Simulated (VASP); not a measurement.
Write the native input for VASP 6.6.1 that does the following.

| Quantity | Value |
| --- | --- |
| Task | single point |
| Functional | PBEsol |
| Potentials or basis | VASP PAW PBE potentials, release 64 (Pb_d) |
| Cutoff | 500 eV |
| k mesh | 3 × 3 × 3 |
| Occupations | gaussian, width 0.1 eV |
| Spin | no spin polarisation |
| Dipole correction | no |
| Further INCAR settings | ALGO = Normal; EDIFF = 1e-06; NBANDS = 208 |

The structure of Pb lies in POSCAR:

```
Pb
1.0
   -7.4013309120     -7.4013309120      0.0000000000
   -7.4013309120      0.0000000000     -7.4013309120
    0.0000000000     -7.4013309120     -7.4013309120
Pb
27
Direct
    0.6666666667      0.6666666667      0.6666666667
    0.3333333333      0.6666666667      0.6666666667
    0.0000000000      0.6666666667      0.6666666667
    0.6666666667      0.3333333333      0.6666666667
    0.3333333333      0.3333333333      0.6666666667
    0.0000000000      0.3333333333      0.6666666667
    0.6666666667      0.0000000000      0.6666666667
    0.3333333333      0.0000000000      0.6666666667
    0.0000000000      0.0000000000      0.6666666667
    0.6666666667      0.6666666667      0.3333333333
    0.3333333333      0.6666666667      0.3333333333
    0.0000000000      0.6666666667      0.3333333333
    0.6666666667      0.3333333333      0.3333333333
    0.3333333333      0.3333333333      0.3333333333
    0.0000000000      0.3333333333      0.3333333333
    0.6666666667      0.0000000000      0.3333333333
    0.3333333333      0.0000000000      0.3333333333
    0.0000000000      0.0000000000      0.3333333333
    0.6666666667      0.6666666667      0.0000000000
    0.3333333333      0.6666666667      0.0000000000
    0.0000000000      0.6666666667      0.0000000000
    0.6666666667      0.3333333333      0.0000000000
    0.3333333333      0.3333333333      0.0000000000
    0.0000000000      0.3333333333      0.0000000000
    0.6666666667      0.0000000000      0.0000000000
    0.3333333333      0.0000000000      0.0000000000
    0.0000000000      0.0000000000      0.0000000000
```

One way to write it, as run:

INCAR

```
SYSTEM = Pb
ALGO = Normal ; EDIFF = 1E-6
ENCUT = 500 ; GGA = PS
GGA_COMPAT = .False. ; ISIF = 2
ISMEAR = 0 ; LASPH = .True.
LCHARG = .False. ; LREAL = .False.
LWAVE = .False. ; NBANDS = 208
NELM = 120 ; PREC = Accurate
SIGMA = 0.1
```

KPOINTS

```
k-points
0
Gamma
  3 3 3
  0 0 0
```

Potentials or basis: VASP PAW PBE potentials, release 64 (Pb_d).

Launch:

```console
$ cat potpaw_PBE.64/Pb_d/POTCAR > POTCAR
$ mpirun -np 1 vasp_std > vasp.out
```

Results of the run:

* Pressure: -0.2 GPa
* Band gap on the k mesh: zero (bands 189 and 190 overlap by 2.00 eV)

Caveat: the PAW data sets were made with another functional, which shifts forces and pressure a little; spin-orbit coupling is left out, which moves the levels of the heavy elements.

Wall time 21 min on 1 thread of Oxide Virtual Turin-like Processor, with other jobs on the host, peak memory 1.1 GiB.
